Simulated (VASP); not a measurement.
**TiC: single point with PBEsol**

Crystal: TiC.

```xyz
2
Lattice="0.0198 2.0669 2.2041 2.2046 0.0253 2.1986 2.2771 2.1339 -0.0472" Properties=species:S:1:pos:R:3 pbc="T T T"
Ti    4.4413    2.1496    2.1530
C     2.2570    2.1548    2.1910
```

```
Program             : VASP 6.6.1
Task                : single point
Functional          : PBEsol
Potentials or basis : VASP PAW PBE potentials, release 64 (Ti_sv, C)
Cutoff              : 600 eV
k mesh              : 6 × 6 × 6
Occupations         : fermi-dirac, width 0.1 eV
Spin                : no spin polarisation
```

| Item | Value |
| --- | --- |
| Pressure | -8.3 GPa |
| Largest force | 0.756 eV/Å |
| Band gap on the k mesh | zero (bands 8 and 9 overlap by 1.57 eV) |

Forces in eV/Å, atoms in the order of the input:
```
Ti   0.363  0.661  0.054
C   -0.363 -0.661 -0.054
```

Stress tensor (GPa, compression positive):
```
-17.04  -7.32   4.25
 -7.32   8.93   3.05
  4.25   3.05 -16.85
```

Levels at points of the mesh, in eV from the Fermi level:
```
           k point  band 4  band 5  band 6  band 7  band 8  band 9  band 10  band 11  band 12  band 13
(0.00, 0.00, 0.00)  -32.50  -12.33    0.16    0.37    0.97    1.19     1.36     1.74     1.85     2.38
(0.50, 0.00, 0.00)  -32.57   -8.77   -5.83   -3.15   -2.87    2.47     3.12     4.18     7.25     7.87
(0.00, 0.50, 0.00)  -32.56   -8.76   -5.82   -3.23   -2.82    2.69     2.99     4.15     7.36     7.68
(0.50, 0.50, 0.00)  -32.66  -10.09   -3.69   -1.75   -0.03    0.32     2.63     3.18     3.54     5.49
(0.00, 0.00, 0.50)  -32.53   -9.09   -5.86   -2.77   -2.57    2.58     2.85     3.83     7.28     8.13
(0.50, 0.00, 0.50)  -32.77   -9.96   -2.98   -1.81   -0.55   -0.20     2.64     3.40     3.42     6.01
(0.00, 0.50, 0.50)  -32.67  -10.08   -3.70   -1.68   -0.01    0.28     2.59     3.18     3.53     5.45
(0.50, 0.50, 0.50)  -32.55   -8.88   -5.84   -3.16   -2.67    2.65     2.94     4.06     7.48     7.94
```

It took 35 s on 1 thread of Intel Xeon 8481C (shared host), peak memory 0.18 GiB.

Caveat: the k points lie up to 0.42 Å⁻¹ apart, too coarse for converged energies and pressures of a metal; the PAW data sets were made with another functional, which shifts forces and pressure a little.
